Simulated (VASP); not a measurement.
# Be3S5 (I-43m) in VASP: single point with PBE

Aim: the single point of Be3S5 with PBE.

Everything below comes from runs of VASP 6.6.1. Logs are shortened: lines on timing, memory, paths and dates and some standing lists are left out, and cuts for length are marked.

## Step 1: The cell of the first run

The structure is cubic, space group I-43m (No. 217). Conventional cell: a = 6.078 Å, b = 6.078 Å, c = 6.078 Å, α = 90.00°, β = 90.00°, γ = 90.00°. Within 3.4 Å of Be (site symmetry -42m) lie 10 S at 2.56 to 3.04 Å and 4 Be at 3.04 Å. Within 3.1 Å of S (site symmetry 3m) lie 8 S at 2.37 to 3.07 Å and 6 Be at 2.56 to 2.73 Å. Within 3.1 Å of S (site symmetry -43m) lie 8 S at 2.37 to 2.89 Å and 6 Be at 3.04 Å.

The cell was generated, and may not be a known phase.

## Step 2: Single point, PBE

File INCAR:

```
SYSTEM = Be3S5
ALGO = Normal
EDIFF = 1E-6
ENCUT = 600
GGA = PE
GGA_COMPAT = .FALSE.
ISIF = 2
ISMEAR = 0
LASPH = .TRUE.
LCHARG = .FALSE.
LREAL = .FALSE.
LWAVE = .FALSE.
NBANDS = 28
NELM = 120
PREC = Accurate
SIGMA = 0.2
```

File KPOINTS:

```
k-points
0
G
  4 4 4
  0 0 0
```

File POSCAR:

```
Be3S5
1.0
   -3.0387503317      3.0387503317      3.0387503317
    3.0387503317     -3.0387503317      3.0387503317
    3.0387503317      3.0387503317     -3.0387503317
Be S
3 5
Direct
    0.0000000000      0.5000000000      0.5000000000
    0.5000000000      0.0000000000      0.5000000000
    0.5000000000      0.5000000000      0.0000000000
    0.5495154165      0.5495154165      0.5495154165
    0.0000000000      0.0000000000      0.4504845835
    0.0000000000      0.4504845835      0.0000000000
    0.4504845835      0.0000000000      0.0000000000
    0.0000000000      0.0000000000      0.0000000000
```

Potentials or basis: VASP PAW PBE potentials, release 64 (Be, S).

On the command line:

```sh
cat potpaw_PBE.64/Be/POTCAR potpaw_PBE.64/S/POTCAR > POTCAR
mpirun -np 1 vasp_std > vasp.out
```

OUTCAR:

```text
SYSTEM = Be3S5
   EDIFF = 1E-6
   ENCUT = 600
   GGA = PE
   ISIF = 2
   ISMEAR = 0
   LASPH = .TRUE.
   LREAL = .FALSE.
   NELM = 120
   PREC = Accurate

 ion  position               nearest neighbor table
   1  0.000  0.500  0.500-   4 2.56   7 2.56   6 2.56   5 2.56
   2  0.500  0.000  0.500-   4 2.56   6 2.56   7 2.56   5 2.56
   3  0.500  0.500  0.000-   4 2.56   5 2.56   7 2.56   6 2.56
   4  0.550  0.550  0.550-   8 2.37   2 2.56   3 2.56   1 2.56
   5  0.000  0.000  0.450-   8 2.37   2 2.56   1 2.56   3 2.56
   6  0.000  0.450  0.000-   8 2.37   3 2.56   1 2.56   2 2.56
   7  0.450  0.000  0.000-   8 2.37   3 2.56   2 2.56   1 2.56
   8  0.000  0.000  0.000-   4 2.37   5 2.37   6 2.37   7 2.37

  LATTYP: Found a body centered cubic cell.
 ALAT       =     6.0775006634

  Lattice vectors:

 A1 = (  -3.0387503317,   3.0387503317,   3.0387503317)
 A2 = (   3.0387503317,  -3.0387503317,   3.0387503317)
 A3 = (   3.0387503317,   3.0387503317,  -3.0387503317)

Analysis of symmetry for initial positions (statically):
=====================================================================
 Subroutine PRICEL returns:
 Original cell was already a primitive cell.

 Routine SETGRP: Setting up the symmetry group for a
 body centered cubic supercell.

 Subroutine GETGRP returns: Found 24 space group operations
 (whereof 24 operations were pure point group operations)
 out of a pool of 48 trial point group operations.

The static configuration has the point symmetry T_d .

Analysis of symmetry for dynamics (positions and initial velocities):
=====================================================================
 Subroutine PRICEL returns:
 Original cell was already a primitive cell.

 Routine SETGRP: Setting up the symmetry group for a
 body centered cubic supercell.

 Subroutine GETGRP returns: Found 24 space group operations
 (whereof 24 operations were pure point group operations)
 out of a pool of 48 trial point group operations.

The dynamic configuration has the point symmetry T_d .

 Subroutine INISYM returns: Found 24 space group operations
 (whereof 24 operations are pure point group operations),
 and found     1 'primitive' translations

----------------------------------------------------------------------------------------

                                     Primitive cell

  volume of cell :     112.2393

  direct lattice vectors                    reciprocal lattice vectors
    -3.038750332  3.038750332  3.038750332     0.000000000  0.164541323  0.164541323
     3.038750332 -3.038750332  3.038750332     0.164541323  0.000000000  0.164541323
     3.038750332  3.038750332 -3.038750332     0.164541323  0.164541323  0.000000000

  length of vectors
     5.263269966  5.263269966  5.263269966     0.232696571  0.232696571  0.232696571

  position of ions in fractional coordinates (direct lattice)
     0.000000000  0.500000000  0.500000000
     0.500000000  0.000000000  0.500000000
     0.500000000  0.500000000  0.000000000
     0.549515417  0.549515417  0.549515417
     0.000000000  0.000000000  0.450484583
     0.000000000  0.450484583  0.000000000
     0.450484583  0.000000000  0.000000000
     0.000000000  0.000000000  0.000000000

  ion indices of the primitive-cell ions
   primitive index   ion index
                 1           1
                 2           2
                 3           3
                 4           4
                 5           5
                 6           6
                 7           7
                 8           8

----------------------------------------------------------------------------------------

 KPOINTS: k-points

Automatic generation of k-mesh.
 Grid dimensions read from file:
 generate k-points for:    4    4    4

 Generating k-lattice:

  Cartesian coordinates                     Fractional coordinates (reciprocal lattice)
     0.000000000  0.041135331  0.041135331     0.250000000  0.000000000  0.000000000
     0.041135331  0.000000000  0.041135331     0.000000000  0.250000000  0.000000000
     0.041135331  0.041135331  0.000000000     0.000000000  0.000000000  0.250000000

  Length of vectors
     0.058174143  0.058174143  0.058174143

  Shift w.r.t. Gamma in fractional coordinates (k-lattice)
     0.000000000  0.000000000  0.000000000

 Subroutine IBZKPT returns following result:
 ===========================================

 Found      8 irreducible k-points:

 Following reciprocal coordinates:
            Coordinates               Weight
  0.000000  0.000000  0.000000      1.000000
  0.250000  0.000000  0.000000     12.000000
  0.500000  0.000000  0.000000      6.000000
  0.250000  0.250000  0.000000     24.000000
  0.250000  0.250000  0.250000      2.000000
 -0.250000  0.250000  0.250000      6.000000
  0.500000  0.500000  0.250000     12.000000
  0.500000  0.500000  0.500000      1.000000
   k-points           NKPTS =      8   k-points in BZ     NKDIM =      8   number of bands    NBANDS=     28
   number of dos      NEDOS =    301   number of ions     NIONS =      8
   total plane-waves  NPLWV =  74088
   dimension x,y,z NGX =    42 NGY =   42 NGZ =   42
   dimension x,y,z NGXF=    84 NGYF=   84 NGZF=   84
   ions per type =               3   5
   NGX,Y,Z   is equivalent  to a cutoff of  13.27, 13.27, 13.27 a.u.
   NGXF,Y,Z  is equivalent  to a cutoff of  26.53, 26.53, 26.53 a.u.
 SYSTEM =  Be3S5
   PREC   = accura    normal or accurate (medium, high low for compatibility)
   ISTART =      0    job   : 0-new  1-cont  2-samecut
   ICHARG =      2    charge: 1-file 2-atom 10-const
   ISPIN  =      1    spin polarized calculation?
   LNONCOLLINEAR =      F non collinear calculations
   LSORBIT =      F    spin-orbit coupling
   LASPH  =      T    aspherical Exc in radial PAW
   ENCUT  =  600.0 eV  44.10 Ry    6.64 a.u.  10.51 10.51 10.51*2*pi/ulx,y,z
   NELM   =    120;   NELMIN=  2; NELMDL= -5     # of ELM steps
   EDIFF  = 0.1E-05   stopping-criterion for ELM
   LREAL  =      F    real-space projection
   EDIFFG = 0.1E-04   stopping-criterion for IOM
   NSW    =      0    number of steps for IOM
   IBRION =     -1    ionic relax: 0-MD 1-quasi-New 2-CG
   NFREE  =      0    steps in history (QN), initial steepest desc. (CG)
   ISIF   =      2    stress and relaxation
   ISYM   =      2    0-nonsym 1-usesym 2-fastsym
   POTIM  = 0.5000    time-step for ionic-motion
   TEBEG  =    0.0;   TEEND  =   0.0 temperature during run
   PSTRESS=    0.0 pullay stress
   NELECT =      36.0000    total number of electrons
   NUPDOWN=      -1.0000    fix difference up-down
   EMIN   =  10.00;   EMAX   =-10.00  energy-range for DOS
   EFERMI =   0.00;   METHOD = LEGACY
   ISMEAR =     0;   SIGMA  =   0.20  broadening in eV -4-tet -1-fermi 0-gaus
   EFERMI_NEDOS =   21; number of points for ismear=-14 and -15
   IALGO  =     38    algorithm
   IMIX   =      4    mixing-type and parameters
     AMIX     =   0.40;   BMIX     =  1.00
     AMIX_MAG =   1.60;   BMIX_MAG =  1.00
  volume/ion in A,a.u.               =      14.03        94.68
  Fermi-wavevector in a.u.,A,eV,Ry     =   1.120626  2.117676 17.086228  1.255802
  Thomas-Fermi vector in A             =   2.257274
   LORBIT       =      0    0 simple, 1 ext, 2 COOP (PROOUT), +10 PAW based schemes
   GGA     = PE    functional components
   LHFCALC =     F    Hartree Fock is set to
   AEXX    =    0.0000 exact exchange contribution
   IVDW    =     0    specifies the selected vdW correction
   LEPSILON=     F    determine dielectric tensor
   LRPA    =     F    only Hartree local field effects (RPA)
 non-spin polarized calculation
 Gauss-broadening in eV      SIGMA  =   0.20
  energy-cutoff  :      600.00
  volume of cell :      112.24
 maximum number of plane-waves:      3784
   NGX = 21   NGY = 21   NGZ = 21

 number of electron      36.0000003 magnetization

 Free energy of the ion-electron system (eV)
  ---------------------------------------------------
  ext. energy  EPLUGINS =         0.00000000
  ---------------------------------------------------
  free energy    TOTEN  =       -26.82182902 eV

  energy without entropy =      -26.76601375  energy(sigma->0) =      -26.79392139

 E-fermi :   7.4976     XC(G=0): -10.5974

 val. band max:        7.3275996425   @ k =  -0.2500   0.2500   0.2500
 cond. band min:       7.5042779977   @ k =   0.2500   0.0000   0.0000
 fundamental gap:      0.1766783552
 Fermi energy:         7.4975740298

 k-point     1 :       0.0000    0.0000    0.0000
  band No.  band energies     occupation
      1      -9.6131      2.00000
      2      -5.3244      2.00000
      3      -5.3244      2.00000
      4      -5.3244      2.00000
      5      -4.5091      2.00000
      6      -0.4930      2.00000
[... 20 lines left out ...]
     27      13.7924      0.00000
     28      13.8707      0.00000

 k-point     2 :       0.2500    0.0000    0.0000
  band No.  band energies     occupation
      1      -9.3136      2.00000
      2      -6.1591      2.00000
      3      -5.6676      2.00000
      4      -5.4420      2.00000
      5      -4.4241      2.00000
      6      -0.5269      2.00000
[... 20 lines left out ...]
     27      12.9569      0.00000
     28      13.3337      0.00000

 k-point     3 :       0.5000    0.0000    0.0000
  band No.  band energies     occupation
      1      -8.8435      2.00000
      2      -7.0785      2.00000
      3      -5.8929      2.00000
      4      -5.5509      2.00000
      5      -4.3618      2.00000
      6      -0.5484      2.00000
[... 120 lines left out ...]
      3      -6.5035      2.00000
      4      -5.9996      2.00000
      5      -3.8684      2.00000
      6      -0.1589      2.00000
[... 20 lines left out ...]
     27      11.1246      0.00000
     28      12.3012      0.00000

 k-point     8 :       0.5000    0.5000    0.5000
  band No.  band energies     occupation
      1      -8.0377      2.00000
      2      -6.8258      2.00000
      3      -6.8258      2.00000
      4      -6.8258      2.00000
      5      -3.3880      2.00000
      6      -0.6854      2.00000
[... 20 lines left out ...]
     27      11.4986      0.00000
     28      12.5410      0.00000

------------------------ aborting loop because EDIFF is reached ----------------------------------------

  FORCE on cell =-STRESS in cart. coord.  units (eV):
  Direction    XX          YY          ZZ          XY          YZ          ZX
  --------------------------------------------------------------------------------------
  -------------------------------------------------------------------------------------
  Total       -0.4190598     -0.4190598     -0.4190598      0.0000000      0.0000000      0.0000000
  in kB       -5.9819328     -5.9819328     -5.9819328      0.0000000      0.0000000      0.0000000
  external PRESSURE =      -5.9819328 kB  Pullay stress =       0.0000000 kB

 VOLUME and BASIS-vectors are now :
 -----------------------------------------------------------------------------
  energy-cutoff  :      600.00
  volume of cell :      112.24
      direct lattice vectors                 reciprocal lattice vectors
    -3.038750332  3.038750332  3.038750332     0.000000000  0.164541323  0.164541323
     3.038750332 -3.038750332  3.038750332     0.164541323  0.000000000  0.164541323
     3.038750332  3.038750332 -3.038750332     0.164541323  0.164541323  0.000000000

 POSITION                                       TOTAL-FORCE (eV/Angst)
 -----------------------------------------------------------------------------------
      3.03875      0.00000      0.00000        -0.000000     -0.000000     -0.000000
      0.00000      3.03875      0.00000        -0.000000      0.000000     -0.000000
      0.00000      0.00000      3.03875         0.000000     -0.000000     -0.000000
      1.66984      1.66984      1.66984         0.059608      0.059608      0.059608
      1.36891      1.36891     -1.36891        -0.059608     -0.059608      0.059608
      1.36891     -1.36891      1.36891        -0.059608      0.059608     -0.059608
     -1.36891      1.36891      1.36891         0.059608     -0.059608     -0.059608
      0.00000      0.00000      0.00000         0.000000      0.000000     -0.000000
 -----------------------------------------------------------------------------------
    total drift:                                0.000000      0.000000      0.000000

  FREE ENERGIE OF THE ION-ELECTRON SYSTEM (eV)
  ---------------------------------------------------
  free  energy   TOTEN  =       -26.8218290212 eV

  energy  without entropy=      -26.7660137503  energy(sigma->0) =      -26.79392139
```

It took 50 s on 1 thread of Intel Xeon 8481C, shared host; peak memory 0.25 GiB.

What came out:

* Free energy: -26.8218 eV
* Pressure: -0.6 GPa
* Largest force: 0.103 eV/Å
* Band gap on the k mesh: zero (bands 18 and 19 overlap by 0.75 eV)

Forces in eV/Å, atoms in the order of the input:
```
Be   0.000  0.000  0.000
Be   0.000  0.000  0.000
Be   0.000  0.000  0.000
S    0.060  0.060  0.060
S   -0.060 -0.060  0.060
S   -0.060  0.060 -0.060
S    0.060 -0.060 -0.060
S    0.000  0.000  0.000
```

Levels at points of the mesh, in eV from the Fermi level:
```tsv
k point	band 15	band 16	band 17	band 18	band 19	band 20
(0.00, 0.00, 0.00)	-2.47	-2.47	-0.26	0.57	0.57	0.67
(0.50, 0.00, 0.00)	-2.95	-2.58	-1.10	-0.49	1.21	1.21
(0.50, 0.50, 0.50)	-0.67	-0.67	-0.67	0.17	0.17	0.17
```

Caveat: the k points lie up to 0.37 Å⁻¹ apart, too coarse for converged energies and pressures of a metal; semilocal functionals underestimate gaps, and a narrow one can read as zero.

The gap in the log of VASP goes by the Fermi energy; the results here count the filled bands.